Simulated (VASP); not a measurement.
# Ra2HN (R-3m) in VASP: single point with PBEsol

Aim: the single point of Ra2HN with PBEsol.

Everything below comes from runs of VASP 6.6.1. Logs are shortened: lines on timing, memory, paths and dates and some standing lists are left out, and cuts for length are marked.

**1. The cell of the first run**

The structure is trigonal, space group R-3m (No. 166). Conventional cell: a = 4.064 Å, b = 4.064 Å, c = 21.074 Å, α = 90.00°, β = 90.00°, γ = 120.00°. Ra (site symmetry 3m) has 3 N at 2.82 Å and 3 H at 3.05 Å within 3.7 Å. Within 4.3 Å of H (site symmetry -3m) lie 6 Ra at 3.05 Å and 6 H at 4.06 Å and 6 N at 4.22 Å. N (site symmetry -3m) has 6 Ra at 2.82 Å within 3.7 Å.

**2. Single point, PBEsol**

Contents of POSCAR:

```
Ra2HN
1.0
    2.0318996823      1.1731178285      7.0246195100
   -2.0318996823      1.1731178285      7.0246195100
    0.0000000000     -2.3462356571      7.0246195100
Ra H N
2 1 1
Direct
    0.2405134759      0.2405134759      0.2405134759
    0.7594865241      0.7594865241      0.7594865241
    0.0000000000      0.0000000000      0.0000000000
    0.5000000000      0.5000000000      0.5000000000
```

Contents of INCAR.step1:

```
SYSTEM = Ra2HN
PREC     = Accurate       ! precision mode
ENCUT    = 520            ! plane-wave cutoff, eV
EDIFF    = 1E-6           ! SCF threshold, eV
ISMEAR   = 0              ! smearing method
SIGMA    = 0.05           ! smearing width, eV
LREAL    = .False.        ! projectors in reciprocal space
LASPH    = .True.         ! aspherical terms in the spheres
NELM     = 100            ! most SCF steps
ALGO     = Normal         ! electronic algorithm
ISIF     = 2              ! what is computed and relaxed
LWAVE    = .False.        ! write WAVECAR
LCHARG   = .True.         ! write CHGCAR
GGA      = PS             ! functional
NBANDS   = 21             ! bands
```

Contents of KPOINTS.step1:

```
regular mesh
0
Gamma
  10 10 10
  0 0 0
```

Contents of INCAR.step2:

```
SYSTEM = Ra2HN
PREC     = Accurate       ! precision mode
ENCUT    = 520            ! plane-wave cutoff, eV
EDIFF    = 1E-6           ! SCF threshold, eV
ISMEAR   = -5             ! smearing method
SIGMA    = 0.05           ! smearing width, eV
LREAL    = .False.        ! projectors in reciprocal space
LASPH    = .True.         ! aspherical terms in the spheres
NELM     = 100            ! most SCF steps
ALGO     = Normal         ! electronic algorithm
ISIF     = 2              ! what is computed and relaxed
LWAVE    = .False.        ! write WAVECAR
LCHARG   = .False.        ! write CHGCAR
GGA      = PS             ! functional
LORBIT   = 11             ! projections on sites
NBANDS   = 21             ! bands
NEDOS    = 1001           ! points of the DOS
ICHARG   = 11             ! starting density
```

Contents of KPOINTS.step2:

```
regular mesh
0
Gamma
  15 15 15
  0 0 0
```

Potentials or basis: VASP PAW PBE potentials, release 64 (Ra_sv, H, N).

On the command line:

```bash
> cat potpaw_PBE.64/Ra_sv/POTCAR potpaw_PBE.64/H/POTCAR potpaw_PBE.64/N/POTCAR > POTCAR
> cp INCAR.step1 INCAR
> cp KPOINTS.step1 KPOINTS
> mpirun -np 1 vasp_std > vasp.out
> cp INCAR.step2 INCAR
> cp KPOINTS.step2 KPOINTS
> mpirun -np 1 vasp_std > vasp.out
```

OUTCAR:

```text
SYSTEM = Ra2HN
   PREC = Accurate
   ENCUT = 520
   EDIFF = 1E-6
   ISMEAR = -5
   LREAL = .False.
   LASPH = .True.
   NELM = 100
   ISIF = 2
   GGA = PS
   LORBIT = 11
   ICHARG = 11

 ion  position               nearest neighbor table
   1  0.241  0.241  0.241-
   2  0.759  0.759  0.759-
   3  0.000  0.000  0.000-
   4  0.500  0.500  0.500-

  LATTYP: Found a trigonal (rhomboedric) cell.
 ALAT       =     7.4060854045
 COS(alpha) =     0.8494582055

  Lattice vectors:

 A1 = (   2.0318996823,   1.1731178285,   7.0246195100)
 A2 = (  -2.0318996823,   1.1731178285,   7.0246195100)
 A3 = (   0.0000000000,  -2.3462356571,   7.0246195100)

Analysis of symmetry for initial positions (statically):
=====================================================================
 Subroutine PRICEL returns:
 Original cell was already a primitive cell.

 Routine SETGRP: Setting up the symmetry group for a
 trigonal (rhombohedral) supercell.

 Subroutine GETGRP returns: Found 12 space group operations
 (whereof 12 operations were pure point group operations)
 out of a pool of 12 trial point group operations.

The static configuration has the point symmetry D_3d.

Analysis of symmetry for dynamics (positions and initial velocities):
=====================================================================
 Subroutine PRICEL returns:
 Original cell was already a primitive cell.

 Routine SETGRP: Setting up the symmetry group for a
 trigonal (rhombohedral) supercell.

 Subroutine GETGRP returns: Found 12 space group operations
 (whereof 12 operations were pure point group operations)
 out of a pool of 12 trial point group operations.

The dynamic configuration has the point symmetry D_3d.

 Subroutine INISYM returns: Found 12 space group operations
 (whereof 12 operations are pure point group operations),
 and found     1 'primitive' translations

----------------------------------------------------------------------------------------

                                     Primitive cell

  volume of cell :     100.4657

  direct lattice vectors                    reciprocal lattice vectors
     2.031899682  1.173117828  7.024619510     0.246075141  0.142071549  0.047452155
    -2.031899682  1.173117828  7.024619510    -0.246075141  0.142071549  0.047452155
     0.000000000 -2.346235657  7.024619510     0.000000000 -0.284143097  0.047452155

  length of vectors
     7.406085405  7.406085405  7.406085405     0.288078126  0.288078126  0.288078126

  position of ions in fractional coordinates (direct lattice)
     0.240513476  0.240513476  0.240513476
     0.759486524  0.759486524  0.759486524
     0.000000000  0.000000000  0.000000000
     0.500000000  0.500000000  0.500000000

  ion indices of the primitive-cell ions
   primitive index   ion index
                 1           1
                 2           2
                 3           3
                 4           4

----------------------------------------------------------------------------------------

 KPOINTS: regular mesh

Automatic generation of k-mesh.
 Grid dimensions read from file:
 generate k-points for:   15   15   15

 Generating k-lattice:

  Cartesian coordinates                     Fractional coordinates (reciprocal lattice)
     0.016405009  0.009471437  0.003163477     0.066666667  0.000000000  0.000000000
    -0.016405009  0.009471437  0.003163477     0.000000000  0.066666667  0.000000000
     0.000000000 -0.018942873  0.003163477     0.000000000  0.000000000  0.066666667

  Length of vectors
     0.019205208  0.019205208  0.019205208

  Shift w.r.t. Gamma in fractional coordinates (k-lattice)
     0.000000000  0.000000000  0.000000000

 TETIRR: Found   1695 inequivalent tetrahedra from    20250

 Subroutine IBZKPT returns following result:
 ===========================================

 Found    344 irreducible k-points:

 Following reciprocal coordinates:
            Coordinates               Weight
  0.000000  0.000000  0.000000      1.000000
  0.066667 -0.000000  0.000000      6.000000
  0.133333 -0.000000 -0.000000      6.000000
  0.200000  0.000000 -0.000000      6.000000
  0.266667 -0.000000 -0.000000      6.000000
  0.333333  0.000000 -0.000000      6.000000
[... 16 lines left out ...]
  0.133333  0.133333 -0.000000      6.000000
  0.200000  0.133333 -0.000000     12.000000
 [... further k-points ...]
   k-points           NKPTS =    344   k-points in BZ     NKDIM =    344   number of bands    NBANDS=     21
   number of dos      NEDOS =   1001   number of ions     NIONS =      4
   total plane-waves  NPLWV = 175616
   dimension x,y,z NGX =    56 NGY =   56 NGZ =   56
   dimension x,y,z NGXF=   112 NGYF=  112 NGZF=  112
   ions per type =               2   1   1
   NGX,Y,Z   is equivalent  to a cutoff of  12.57, 12.57, 12.57 a.u.
   NGXF,Y,Z  is equivalent  to a cutoff of  25.14, 25.14, 25.14 a.u.
 SYSTEM =  Ra2HN
   PREC   = accura    normal or accurate (medium, high low for compatibility)
   ISTART =      0    job   : 0-new  1-cont  2-samecut
   ICHARG =     11    charge: 1-file 2-atom 10-const
   ISPIN  =      1    spin polarized calculation?
   LNONCOLLINEAR =      F non collinear calculations
   LSORBIT =      F    spin-orbit coupling
   LASPH  =      T    aspherical Exc in radial PAW
   ENCUT  =  520.0 eV  38.22 Ry    6.18 a.u.  13.77 13.77 13.77*2*pi/ulx,y,z
   NELM   =    100;   NELMIN=  2; NELMDL=  0     # of ELM steps
   EDIFF  = 0.1E-05   stopping-criterion for ELM
   LREAL  =      F    real-space projection
   EDIFFG = 0.1E-04   stopping-criterion for IOM
   NSW    =      0    number of steps for IOM
   IBRION =     -1    ionic relax: 0-MD 1-quasi-New 2-CG
   NFREE  =      0    steps in history (QN), initial steepest desc. (CG)
   ISIF   =      2    stress and relaxation
   ISYM   =      2    0-nonsym 1-usesym 2-fastsym
   POTIM  = 0.5000    time-step for ionic-motion
   TEBEG  =    0.0;   TEEND  =   0.0 temperature during run
   PSTRESS=    0.0 pullay stress
   NELECT =      26.0000    total number of electrons
   NUPDOWN=      -1.0000    fix difference up-down
   EMIN   =  10.00;   EMAX   =-10.00  energy-range for DOS
   EFERMI =   0.00;   METHOD = LEGACY
   ISMEAR =    -5;   SIGMA  =   0.05  broadening in eV -4-tet -1-fermi 0-gaus
   EFERMI_NEDOS =   21; number of points for ismear=-14 and -15
   IALGO  =     38    algorithm
   IMIX   =      4    mixing-type and parameters
     AMIX     =   0.40;   BMIX     =  1.00
     AMIX_MAG =   1.60;   BMIX_MAG =  1.00
  volume/ion in A,a.u.               =      25.12       169.49
  Fermi-wavevector in a.u.,A,eV,Ry     =   1.043262  1.971479 14.808515  1.088395
  Thomas-Fermi vector in A             =   2.177963
   LORBIT       =     11    0 simple, 1 ext, 2 COOP (PROOUT), +10 PAW based schemes
   GGA     = PS    functional components
   LHFCALC =     F    Hartree Fock is set to
   AEXX    =    0.0000 exact exchange contribution
   IVDW    =     0    specifies the selected vdW correction
   LEPSILON=     F    determine dielectric tensor
   LRPA    =     F    only Hartree local field effects (RPA)
 non-spin polarized calculation
 Fermi weights with tetrahedron method with Bloechl corrections
  energy-cutoff  :      520.00
  volume of cell :      100.47
 maximum number of plane-waves:      2735

 number of electron      26.0000001 magnetization

 Free energy of the ion-electron system (eV)
  ---------------------------------------------------
  ext. energy  EPLUGINS =         0.00000000
  ---------------------------------------------------
  free energy    TOTEN  =       -16.59709825 eV

  energy without entropy =      -16.59709825  energy(sigma->0) =      -16.59709825

 E-fermi :   3.7683     XC(G=0):  -9.3732

 val. band max:        3.7535359097   @ k =  -0.4667   0.0667   0.0000
 cond. band min:       4.5743448414   @ k =   0.4667   0.4667   0.4667
 fundamental gap:      0.8208089318
 Fermi energy:         3.7682603511

 k-point     1 :       0.0000    0.0000    0.0000
  band No.  band energies     occupation
      1     -25.3628      2.00000
      2     -25.2317      2.00000
      3      -9.2040      2.00000
      4      -6.6119      2.00000
      5      -6.6119      2.00000
      6      -6.5519      2.00000
[... 13 lines left out ...]
     20       8.6977      0.00000
     21       9.0849      0.00000

 k-point     2 :       0.0667   -0.0000    0.0000
  band No.  band energies     occupation
      1     -25.3574      2.00000
      2     -25.2290      2.00000
      3      -9.1891      2.00000
      4      -6.7183      2.00000
      5      -6.6454      2.00000
      6      -6.6343      2.00000
[... 13 lines left out ...]
     20       8.7396      0.00000
     21       9.3590      0.00000

 k-point     3 :       0.1333   -0.0000   -0.0000
  band No.  band energies     occupation
      1     -25.3419      2.00000
      2     -25.2215      2.00000
      3      -9.1516      2.00000
      4      -7.0257      2.00000
      5      -6.8625      2.00000
      6      -6.6940      2.00000
[... 13 lines left out ...]
     20       8.9071      0.00000
     21       9.6999      0.00000
[... 457 lines left out ...]
 k-point    23 :       0.1333    0.1333   -0.0000
  band No.  band energies     occupation
      1     -25.3412      2.00000
      2     -25.2223      2.00000
      3      -9.1455      2.00000
      4      -7.0829      2.00000
      5      -6.8143      2.00000
      6      -6.7078      2.00000
[... 13 lines left out ...]
     20       8.5809      0.00000
     21       9.8474      0.00000

 k-point    24 :       0.2000    0.1333   -0.0000
  band No.  band energies     occupation
      1     -25.3265      2.00000
      2     -25.2158      2.00000
      3      -9.1178      2.00000
      4      -7.2667      2.00000
      5      -7.0075      2.00000
      6      -6.7309      2.00000
[... 13 lines left out ...]
     20       8.7481      0.00000
     21       9.9149      0.00000

 [... further k-points ...]
[... 5 lines left out ...]
  --------------------------------------------------------------------------------------
  -------------------------------------------------------------------------------------
  Total        0.0573770      0.0573770     -0.0481558      0.0000000      0.0000000      0.0000000
  in kB        0.9150195      0.9150195     -0.7679646      0.0000000      0.0000000      0.0000000
  external PRESSURE =       0.3540248 kB  Pullay stress =       0.0000000 kB

 VOLUME and BASIS-vectors are now :
 -----------------------------------------------------------------------------
  energy-cutoff  :      520.00
  volume of cell :      100.47
      direct lattice vectors                 reciprocal lattice vectors
     2.031899682  1.173117828  7.024619510     0.246075141  0.142071549  0.047452155
    -2.031899682  1.173117828  7.024619510    -0.246075141  0.142071549  0.047452155
     0.000000000 -2.346235657  7.024619510     0.000000000 -0.284143097  0.047452155

 POSITION                                       TOTAL-FORCE (eV/Angst)
 -----------------------------------------------------------------------------------
      0.00000     -0.00000      5.06855         0.000000     -0.000000      0.002162
      0.00000     -0.00000     16.00531         0.000000      0.000000     -0.002162
      0.00000      0.00000      0.00000        -0.000000      0.000000      0.000000
      0.00000     -0.00000     10.53693         0.000000     -0.000000      0.000000
 -----------------------------------------------------------------------------------
    total drift:                               -0.000000     -0.000000      0.000000

  FREE ENERGIE OF THE ION-ELECTRON SYSTEM (eV)
  ---------------------------------------------------
  free  energy   TOTEN  =       -16.5970982457 eV

  energy  without entropy=      -16.5970982457  energy(sigma->0) =      -16.59709825

 total charge

# of ion       s       p       d       f       tot
--------------------------------------------------
    1        2.002   5.225   0.271   0.051   7.550
    2        2.002   5.225   0.271   0.051   7.550
    3        0.483   0.001   0.000   0.000   0.485
    4        1.254   2.284   0.000   0.000   3.538
--------------------------------------------------
tot          5.742  12.736   0.542   0.102  19.123
```

Run time: 18 min. Hardware: 1 thread of Intel Xeon 6975P-C (Granite Rapids), shared host; peak memory 1.1 GiB.

Results:

| Property | Result |
| --- | --- |
| Valence electrons inside the program's atomic spheres | Ra 7.55; H 0.48; N 3.54 |

Levels at points of the mesh, in eV from the valence-band top:
| k point | band 11 | band 12 | band 13 | band 14 | band 15 | band 16 |
| --- | --- | --- | --- | --- | --- | --- |
| (0.00, 0.00, 0.00) | -1.99 | -0.88 | -0.88 | 2.59 | 2.87 | 3.74 |

Caveat: the PAW data sets were made with another functional, which shifts forces and pressure a little; spin-orbit coupling is left out, which moves the levels of the heavy elements.
